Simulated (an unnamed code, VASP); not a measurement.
# One calculation of GaN, two programs

The input INCAR:

```
PREC     = Accurate       # precision mode
ENCUT    = 1330           # plane-wave cutoff, eV
EDIFF    = 1E-6           # SCF threshold, eV
ISMEAR   = -1             # smearing method
SIGMA    = 0.05           # smearing width, eV
LREAL    = F              # projectors in reciprocal space
LASPH    = T              # aspherical terms in the spheres
NELM     = 200            # most SCF steps
ALGO     = Normal         # electronic algorithm
ISIF     = 2              # what is computed and relaxed
LWAVE    = F              # write WAVECAR
LCHARG   = F              # write CHGCAR
LNONCOLLINEAR= T              # non-collinear magnetism
MAGMOM   = 0 0 0 0 0 0    # initial moments
LORBIT   = 11             # projections on sites
LSORBIT  = T              # spin-orbit coupling
GGA_COMPAT= F            
LORBMOM  = T            
NBANDS   = 30             # bands
```

Contents of KPOINTS:

```
Automatic mesh
0
Gamma
  10 10 10
```

The input POSCAR:

```
GaN
1.0
    0.0000000000      2.2535006075      2.2535006075
    2.2535006075      0.0000000000      2.2535006075
    2.2535006075      2.2535006075      0.0000000000
Ga N
1 1
Direct
    0.0000000000      0.0000000000      0.0000000000
    0.2500000000      0.2500000000      0.2500000000
```

input.yaml

```yaml
crystal:
  lattice:
    - [0.0, 2.2535006075, 2.2535006075]
    - [2.2535006075, 0.0, 2.2535006075]
    - [2.2535006075, 2.2535006075, 0.0]
  atoms:
    - { symbol: Ga, position: [0.0, 0.0, 0.0] }
    - { symbol: "N", position: [0.25, 0.25, 0.25] }
hamiltonian:
  xc: lda
  pseudopotentials: { kind: paw_fr }
magnetization:
  noncollinear: true
  spin_orbit: true
kpoints:
  mp_grid: { grid: [10, 10, 10] }
  band_path:
    path:
      - [[0.0, 0.0, 0.0], [0.5, 0.0, 0.5], [0.5, 0.25, 0.75], [0.375, 0.375, 0.75], [0.0, 0.0, 0.0], [0.5, 0.5, 0.5], [0.625, 0.25, 0.625], [0.5, 0.25, 0.75], [0.5, 0.5, 0.5], [0.375, 0.375, 0.75]]
      - [[0.625, 0.25, 0.625], [0.5, 0.0, 0.5]]
    npoints: 14
scf:
  occupations: { method: fermi_dirac, width: 0.05 }
  n_extra_bands: 6
output:
  forces: true
  stress: true
  eigenvalues: true
  fatbands: true
  write_density: true
  write_potential: true
  elf: true
  volumetric_format: npy
```

Alike in both runs: functional LDA; k mesh 10 × 10 × 10; occupations fermi-dirac, width 0.05 eV; non-collinear spin, spin-orbit coupling.

|  | VASP | unnamed code |
| --- | --- | --- |
| version | VASP 6.6.1 | unnamed code |
| potentials or method | VASP PAW LDA potentials, release 64 (Ga_d, N_h) | unnamed-code PAW |
| plane-wave cutoff (eV) | 1330 | 420 |
| valence electrons in the cell | 18 | 18 |
| task | single point | band structure |

|  | VASP | unnamed code | unnamed code less VASP |
| --- | --- | --- | --- |
| pressure (GPa) | -5.6 | -6.5 | -0.94 |

LDA's correlation is that of Perdew and Zunger in VASP and of Perdew and Wang (1992) in the unnamed code.

Cost of the runs:

|  | VASP | unnamed code |
| --- | --- | --- |
| wall time | not given | 8.5 s |
| run on | 1 core | 2 threads |
| processor | Intel Xeon Platinum 8259CL (Skylake/Cascade Lake) | Arm Neoverse V2 |
| launch command | `mpirun -np 1 vasp_ncl > vasp.out` | `dft run input.yaml --threads 2 --pin off --max-ram 5120MiB --backend cpu --events-out ev --progress --plain --runs-dir out` |

Each run was timed once on a host shared with other jobs, which can slow it. A time includes anything else that the run computed. The unnamed code was a development build.
